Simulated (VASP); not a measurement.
# MgO (Fm-3m) in VASP: a series of runs

Aim: see how the results for MgO move with the level of theory and the settings. Levels: r2SCAN, PBE. Tasks: single point.

Program: VASP 6.6.1. These are calculated values, not measurements. Logs are shortened: lines on timing, memory, paths and dates and some standing lists are left out, and cuts for length are marked.

**1. The cell of the first run**

Symmetry: Fm-3m, No. 225, cubic system. Conventional cell: a = 4.204 Å, b = 4.204 Å, c = 4.204 Å, α = 90.00°, β = 90.00°, γ = 90.00°. Mg (site symmetry m-3m) has 6 O at 2.10 Å within 2.8 Å. Within 2.8 Å of O (site symmetry m-3m) lie 6 Mg at 2.10 Å.

**2. Single point, r2SCAN**

The input, POSCAR:

```
MgO
1.0
    0.0000000000      2.1021674168      2.1021674168
    2.1021674168      0.0000000000      2.1021674168
    2.1021674168      2.1021674168      0.0000000000
Mg O
1 1
Direct
    0.0000000000      0.0000000000      0.0000000000
    0.5000000000      0.5000000000      0.5000000000
```

The input, INCAR.step1:

```
SYSTEM = MgO
  PREC = Accurate
  ENCUT = 660
  ISMEAR = 0
  SIGMA = 0.01
  LREAL = .False.
  LASPH = .True.
  NELM = 120
  NBANDS = 11
  GGA = PE
  ALGO = Normal
  EDIFF = 1E-5
  LWAVE = .True.
  LCHARG = .False.
  GGA_COMPAT = .False.
```

The input, INCAR.step2:

```
SYSTEM = MgO
  PREC = Accurate
  ENCUT = 660
  EDIFF = 1E-6
  ISMEAR = 0
  SIGMA = 0.01
  LREAL = .False.
  LASPH = .True.
  NELM = 120
  ALGO = Normal
  ISIF = 2
  LWAVE = .False.
  LCHARG = .False.
  METAGGA = R2SCAN
  LMIXTAU = .True.
  NBANDS = 11
  ISTART = 1
  GGA_COMPAT = .False.
```

The input, KPOINTS:

```
Automatic mesh
0
Gamma
  6 6 6
  0 0 0
```

Potentials or basis: VASP PAW PBE potentials, release 64 (Mg, O).

Run with:

```
cat potpaw_PBE.64/Mg/POTCAR potpaw_PBE.64/O/POTCAR > POTCAR
cp INCAR.step1 INCAR
mpirun -np 1 vasp_std > vasp.out
cp INCAR.step2 INCAR
mpirun -np 1 vasp_std > vasp.out
```

OUTCAR:

```text
SYSTEM = MgO
   PREC = Accurate
   ENCUT = 660
   EDIFF = 1E-6
   ISMEAR = 0
   LREAL = .False.
   LASPH = .True.
   NELM = 120
   ISIF = 2
   METAGGA = R2SCAN
   ISTART = 1

 ion  position               nearest neighbor table
   1  0.000  0.000  0.000-   2 2.10   2 2.10   2 2.10   2 2.10   2 2.10   2 2.10
   2  0.500  0.500  0.500-   1 2.10   1 2.10   1 2.10   1 2.10   1 2.10   1 2.10

  LATTYP: Found a face centered cubic cell.
 ALAT       =     4.2043348336

  Lattice vectors:

 A1 = (   0.0000000000,   2.1021674168,   2.1021674168)
 A2 = (   2.1021674168,   0.0000000000,   2.1021674168)
 A3 = (   2.1021674168,   2.1021674168,   0.0000000000)

Analysis of symmetry for initial positions (statically):
=====================================================================
 Subroutine PRICEL returns:
 Original cell was already a primitive cell.

 Routine SETGRP: Setting up the symmetry group for a
 face centered cubic supercell.

 Subroutine GETGRP returns: Found 48 space group operations
 (whereof 48 operations were pure point group operations)
 out of a pool of 48 trial point group operations.

The static configuration has the point symmetry O_h .

Analysis of symmetry for dynamics (positions and initial velocities):
=====================================================================
 Subroutine PRICEL returns:
 Original cell was already a primitive cell.

 Routine SETGRP: Setting up the symmetry group for a
 face centered cubic supercell.

 Subroutine GETGRP returns: Found 48 space group operations
 (whereof 48 operations were pure point group operations)
 out of a pool of 48 trial point group operations.

The dynamic configuration has the point symmetry O_h .

 Subroutine INISYM returns: Found 48 space group operations
 (whereof 48 operations are pure point group operations),
 and found     1 'primitive' translations

----------------------------------------------------------------------------------------

                                     Primitive cell

  volume of cell :      18.5794

  direct lattice vectors                    reciprocal lattice vectors
     0.000000000  2.102167417  2.102167417    -0.237849753  0.237849753  0.237849753
     2.102167417  0.000000000  2.102167417     0.237849753 -0.237849753  0.237849753
     2.102167417  2.102167417  0.000000000     0.237849753  0.237849753 -0.237849753

  length of vectors
     2.972913671  2.972913671  2.972913671     0.411967856  0.411967856  0.411967856

  position of ions in fractional coordinates (direct lattice)
     0.000000000  0.000000000  0.000000000
     0.500000000  0.500000000  0.500000000

  ion indices of the primitive-cell ions
   primitive index   ion index
                 1           1
                 2           2

----------------------------------------------------------------------------------------

 KPOINTS: Automatic mesh

Automatic generation of k-mesh.
 Grid dimensions read from file:
 generate k-points for:    6    6    6

 Generating k-lattice:

  Cartesian coordinates                     Fractional coordinates (reciprocal lattice)
    -0.039641625  0.039641625  0.039641625     0.166666667  0.000000000  0.000000000
     0.039641625 -0.039641625  0.039641625     0.000000000  0.166666667  0.000000000
     0.039641625  0.039641625 -0.039641625     0.000000000  0.000000000  0.166666667

  Length of vectors
     0.068661309  0.068661309  0.068661309

  Shift w.r.t. Gamma in fractional coordinates (k-lattice)
     0.000000000  0.000000000  0.000000000

 Subroutine IBZKPT returns following result:
 ===========================================

 Found     16 irreducible k-points:

 Following reciprocal coordinates:
            Coordinates               Weight
  0.000000  0.000000  0.000000      1.000000
  0.166667  0.000000  0.000000      8.000000
  0.333333  0.000000  0.000000      8.000000
  0.500000  0.000000  0.000000      4.000000
  0.166667  0.166667  0.000000      6.000000
  0.333333  0.166667  0.000000     24.000000
[... 8 lines left out ...]
 -0.333333  0.333333  0.166667     24.000000
 -0.333333  0.500000  0.166667     12.000000
   k-points           NKPTS =     16   k-points in BZ     NKDIM =     16   number of bands    NBANDS=     11
   number of dos      NEDOS =    301   number of ions     NIONS =      2
   total plane-waves  NPLWV =  21952
   dimension x,y,z NGX =    28 NGY =   28 NGZ =   28
   dimension x,y,z NGXF=    56 NGYF=   56 NGZF=   56
   ions per type =               1   1
   NGX,Y,Z   is equivalent  to a cutoff of  15.66, 15.66, 15.66 a.u.
   NGXF,Y,Z  is equivalent  to a cutoff of  31.32, 31.32, 31.32 a.u.
 SYSTEM =  MgO
   PREC   = accura    normal or accurate (medium, high low for compatibility)
   ISTART =      1    job   : 0-new  1-cont  2-samecut
   ICHARG =      0    charge: 1-file 2-atom 10-const
   ISPIN  =      1    spin polarized calculation?
   LNONCOLLINEAR =      F non collinear calculations
   LSORBIT =      F    spin-orbit coupling
   LASPH  =      T    aspherical Exc in radial PAW
   ENCUT  =  660.0 eV  48.51 Ry    6.96 a.u.   6.23  6.23  6.23*2*pi/ulx,y,z
   NELM   =    120;   NELMIN=  2; NELMDL=  0     # of ELM steps
   EDIFF  = 0.1E-05   stopping-criterion for ELM
   LREAL  =      F    real-space projection
   EDIFFG = 0.1E-04   stopping-criterion for IOM
   NSW    =      0    number of steps for IOM
   IBRION =     -1    ionic relax: 0-MD 1-quasi-New 2-CG
   NFREE  =      0    steps in history (QN), initial steepest desc. (CG)
   ISIF   =      2    stress and relaxation
   ISYM   =      2    0-nonsym 1-usesym 2-fastsym
   POTIM  = 0.5000    time-step for ionic-motion
   TEBEG  =    0.0;   TEEND  =   0.0 temperature during run
   PSTRESS=    0.0 pullay stress
   NELECT =       8.0000    total number of electrons
   NUPDOWN=      -1.0000    fix difference up-down
   EMIN   =  10.00;   EMAX   =-10.00  energy-range for DOS
   EFERMI =   0.00;   METHOD = LEGACY
   ISMEAR =     0;   SIGMA  =   0.01  broadening in eV -4-tet -1-fermi 0-gaus
   EFERMI_NEDOS =   21; number of points for ismear=-14 and -15
   IALGO  =     38    algorithm
   IMIX   =      4    mixing-type and parameters
     AMIX     =   0.40;   BMIX     =  1.00
     AMIX_MAG =   1.60;   BMIX_MAG =  1.00
  volume/ion in A,a.u.               =       9.29        62.69
  Fermi-wavevector in a.u.,A,eV,Ry     =   1.236216  2.336109 20.792816  1.528229
  Thomas-Fermi vector in A             =   2.370833
   LORBIT       =      0    0 simple, 1 ext, 2 COOP (PROOUT), +10 PAW based schemes
   METAGGA = R2SCAN    functional components
   LHFCALC =     F    Hartree Fock is set to
   AEXX    =    0.0000 exact exchange contribution
   IVDW    =     0    specifies the selected vdW correction
   LEPSILON=     F    determine dielectric tensor
   LRPA    =     F    only Hartree local field effects (RPA)
 non-spin polarized calculation
 Gauss-broadening in eV      SIGMA  =   0.01
  energy-cutoff  :      660.00
  volume of cell :       18.58
 maximum number of plane-waves:       725
 NGX is ok and might be reduce to    28
   NGX = 13   NGY = 13   NGZ = 13

 number of electron       7.9999999 magnetization

 Free energy of the ion-electron system (eV)
  ---------------------------------------------------
  ext. energy  EPLUGINS =         0.00000000
  ---------------------------------------------------
  free energy    TOTEN  =       -16.16719269 eV

  energy without entropy =      -16.16719269  energy(sigma->0) =      -16.16719269

 E-fermi :   2.9177     XC(G=0): -11.6204

 val. band max:        2.8136107549   @ k =   0.0000   0.0000   0.0000
 cond. band min:       8.4782479810   @ k =   0.0000   0.0000   0.0000
 fundamental gap:      5.6646372260
 Fermi energy:         2.9176643695

 k-point     1 :       0.0000    0.0000    0.0000
  band No.  band energies     occupation
      1     -15.4124      2.00000
      2       2.8136      2.00000
      3       2.8136      2.00000
      4       2.8136      2.00000
      5       8.4782      0.00000
      6      19.6852      0.00000
      7      19.6852      0.00000
      8      19.6852      0.00000
      9      23.8485      0.00000
     10      25.6200      0.00000
     11      25.6200      0.00000

 k-point     2 :       0.1667    0.0000    0.0000
  band No.  band energies     occupation
      1     -15.1325      2.00000
      2       1.3310      2.00000
      3       2.6330      2.00000
      4       2.6330      2.00000
      5       9.8942      0.00000
      6      17.3606      0.00000
      7      20.2960      0.00000
      8      20.2960      0.00000
      9      24.3491      0.00000
     10      24.3491      0.00000
     11      26.6105      0.00000

 k-point     3 :       0.3333    0.0000    0.0000
  band No.  band energies     occupation
      1     -14.5074      2.00000
      2      -0.8594      2.00000
      3       2.2947      2.00000
      4       2.2947      2.00000
      5      11.4400      0.00000
      6      16.2960      0.00000
      7      20.5594      0.00000
      8      20.5594      0.00000
      9      25.1032      0.00000
     10      25.1032      0.00000
     11      25.8296      0.00000

 k-point     4 :       0.5000    0.0000    0.0000
  band No.  band energies     occupation
      1     -14.1519      2.00000
      2      -1.8198      2.00000
      3       2.1353      2.00000
      4       2.1353      2.00000
      5      11.6553      0.00000
      6      16.6873      0.00000
      7      20.2984      0.00000
      8      20.2984      0.00000
      9      25.2786      0.00000
     10      26.8593      0.00000
     11      26.8593      0.00000
[... 127 lines left out ...]
 k-point    14 :       0.5000    0.3333    0.1667
  band No.  band energies     occupation
      1     -14.1445      2.00000
      2      -0.7383      2.00000
      3       0.9440      2.00000
      4       1.7740      2.00000
      5      13.8913      0.00000
      6      14.9097      0.00000
      7      17.5981      0.00000
      8      21.3315      0.00000
      9      23.6100      0.00000
     10      27.1526      0.00000
     11      32.3741      0.00000

 k-point    15 :      -0.3333    0.3333    0.1667
  band No.  band energies     occupation
      1     -13.9277      2.00000
      2      -0.7913      2.00000
      3       0.3248      2.00000
      4       1.5234      2.00000
      5      14.4190      0.00000
      6      15.9013      0.00000
      7      16.7848      0.00000
      8      20.5873      0.00000
      9      24.9272      0.00000
     10      26.2974      0.00000
     11      32.1269      0.00000

 k-point    16 :      -0.3333    0.5000    0.1667
  band No.  band energies     occupation
      1     -13.8616      2.00000
      2      -0.7761      2.00000
      3       0.5479      2.00000
      4       1.1260      2.00000
      5      14.3637      0.00000
      6      15.4344      0.00000
      7      16.4699      0.00000
      8      20.6061      0.00000
      9      24.4666      0.00000
     10      28.9485      0.00000
     11      30.4999      0.00000

------------------------ aborting loop because EDIFF is reached ----------------------------------------

  FORCE on cell =-STRESS in cart. coord.  units (eV):
  Direction    XX          YY          ZZ          XY          YZ          ZX
  --------------------------------------------------------------------------------------
  -------------------------------------------------------------------------------------
  Total       -0.1668185     -0.1668185     -0.1668185     -0.0000000      0.0000000      0.0000000
  in kB      -14.3854335    -14.3854335    -14.3854335     -0.0000000      0.0000000      0.0000000
  external PRESSURE =     -14.3854335 kB  Pullay stress =       0.0000000 kB

 VOLUME and BASIS-vectors are now :
 -----------------------------------------------------------------------------
  energy-cutoff  :      660.00
  volume of cell :       18.58
      direct lattice vectors                 reciprocal lattice vectors
     0.000000000  2.102167417  2.102167417    -0.237849753  0.237849753  0.237849753
     2.102167417  0.000000000  2.102167417     0.237849753 -0.237849753  0.237849753
     2.102167417  2.102167417  0.000000000     0.237849753  0.237849753 -0.237849753

 POSITION                                       TOTAL-FORCE (eV/Angst)
 -----------------------------------------------------------------------------------
      0.00000      0.00000      0.00000        -0.000000      0.000000     -0.000000
      2.10217      2.10217      2.10217         0.000000     -0.000000      0.000000
 -----------------------------------------------------------------------------------
    total drift:                                0.000000      0.000000      0.000000

  FREE ENERGIE OF THE ION-ELECTRON SYSTEM (eV)
  ---------------------------------------------------
  free  energy   TOTEN  =       -16.1671926922 eV

  energy  without entropy=      -16.1671926922  energy(sigma->0) =      -16.16719269
```

It took 29 s on 1 thread of AMD EPYC 7R13 (Zen 3), shared host; peak memory 0.13 GiB.

What came out:

```
Free energy            : -16.1672 eV
Pressure               : -1.4 GPa
Band gap on the k mesh : 5.66 eV, direct
```

Caveat: the k points lie up to 0.43 Å⁻¹ apart; the PAW data sets were made with another functional, which shifts forces and pressure a little.

**3. Single point, PBE**

The input, INCAR:

```
PREC = Accurate
ENCUT = 600
EDIFF = 1E-6
ISMEAR = 0
SIGMA = 0.01
LREAL = F
LASPH = T
NELM = 120
ALGO = Normal
ISIF = 2
LWAVE = F
LCHARG = F
GGA = PE
NBANDS = 11
GGA_COMPAT = F
```

The input, KPOINTS:

```
regular mesh
0
Gamma
  10 10 10
```

POSCAR is that of step 2.

Potentials or basis: VASP PAW PBE potentials, release 64 (Mg, O).

Run with:

```
cat potpaw_PBE.64/Mg/POTCAR potpaw_PBE.64/O/POTCAR > POTCAR
mpirun -np 1 vasp_std > vasp.out
```

Run time: 9.3 s. Hardware: 1 thread of AMD EPYC 7R13 (Zen 3), shared host; peak memory 0.11 GiB.

It converged, with:

```yaml
Free_energy: -11.9060 eV
Pressure: 4.6 GPa
Band_gap_on_the_k_mesh: 4.78 eV, direct
```

Levels at points of the mesh, in eV from the valence-band top:
```tsv
k point	band 2	band 3	band 4	band 5	band 6	band 7
(0.00, 0.00, 0.00)	0.00	0.00	0.00	4.78	15.83	15.83
(0.50, 0.00, 0.00)	-4.64	-0.66	-0.66	7.93	12.67	16.37
(0.50, 0.50, 0.00)	-4.11	-1.36	-1.36	9.13	10.03	13.16
```
